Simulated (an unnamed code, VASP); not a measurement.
# Sb: VASP beside the unnamed code

File INCAR:

```
SYSTEM = Sb
PREC     = Accurate       ! precision mode
ENCUT    = 520            ! plane-wave cutoff, eV
EDIFF    = 1E-7           ! SCF threshold, eV
ISMEAR   = 0              ! smearing method
SIGMA    = 1.0            ! smearing width, eV
LREAL    = .FALSE.        ! projectors in reciprocal space
LASPH    = .TRUE.         ! aspherical terms in the spheres
NELM     = 60             ! most SCF steps
ALGO     = Normal         ! electronic algorithm
ISIF     = 2              ! what is computed and relaxed
LWAVE    = .FALSE.        ! write WAVECAR
LCHARG   = .FALSE.        ! write CHGCAR
NBANDS   = 12             ! bands
```

Contents of KPOINTS:

```
Automatic mesh
0
G
  9 9 9
  0 0 0
```

POSCAR

```
Sb
1.0
    2.1456002536      1.2387628840      3.6587425366
   -2.1456002536      1.2387628840      3.6587425366
    0.0000000000     -2.4775257680      3.6587425366
Sb
2
Direct
    0.2359371474      0.2359371474      0.2359371474
    0.7640628526      0.7640628526      0.7640628526
```

Input for the unnamed code:

```yaml
crystal:
  lattice:
    - [2.1456002536, 1.238762884, 3.6587425366]
    - [-2.1456002536, 1.238762884, 3.6587425366]
    - [0.0, -2.477525768, 3.6587425366]
  atoms:
    - { symbol: Sb, position: [0.2359371474, 0.2359371474, 0.2359371474] }
    - { symbol: Sb, position: [0.7640628526, 0.7640628526, 0.7640628526] }
hamiltonian:
  xc: lda
  pseudopotentials:
    kind: paw
    paw:
      Sb: "pseudopotentials/Sb.paw"
basis:
  ecutwfc: 420
  fft_grid_basis: typed
kpoints:
  mp_grid: { grid: [9, 9, 9], shift: [0, 0, 0] }
magnetization:
  spin_polarized: false
scf:
  occupations: { method: gaussian, width: 1.0 }
  lower_state_search: "off"
output:
  stress: true
  write_density: true
  write_potential: true
  elf: true
  volumetric_format: npy
```

Alike in both runs: task single point; functional LDA; k mesh 9 × 9 × 9; occupations gaussian, width 1 eV; no spin polarisation.

|  | VASP | unnamed code |
| --- | --- | --- |
| version | VASP 6.6.1 | unnamed code |
| potentials or method | VASP PAW LDA potentials, release 64 (Sb), cutoff 520 eV | plane waves (420 eV) with PAW, scalar-relativistic |
| valence electrons in the cell | 10 | 30 |

The unnamed code gave:

```
pressure (GPa)                                                : 0.4
traceless stress, the component that is largest in VASP (GPa) : -0.08
```

Q: Estimate VASP's values.

A: Pressure (GPa): 0.7; traceless stress, the component that is largest in VASP (GPa): -0.14.

LDA's correlation is that of Perdew and Zunger in VASP and of Perdew and Wang (1992) in the unnamed code. VASP's potentials hold 10 valence electrons a cell and the unnamed code's 30, so a difference there can come from the potentials and not from the codes.

Neither program's run includes spin-orbit coupling.

How long it took:

|  | VASP | unnamed code |
| --- | --- | --- |
| wall time | not given | 5.8 s |
| run on | 1 core | 2 threads |
| processor | Intel Xeon 6975P-C (Granite Rapids) | Intel Xeon Platinum 8259CL (Skylake/Cascade Lake) |
| launch command | `mpirun -np 1 vasp_std > vasp.out` | `dft run input.yaml --threads 2 --pin off --max-ram 5120MiB --backend cpu --events-out ev --progress --plain --runs-dir out` |

Each time is that of a single run on a shared host, so it is rough. A time includes anything else that the run computed. The unnamed code was a development build. These times show the scale of the cost.
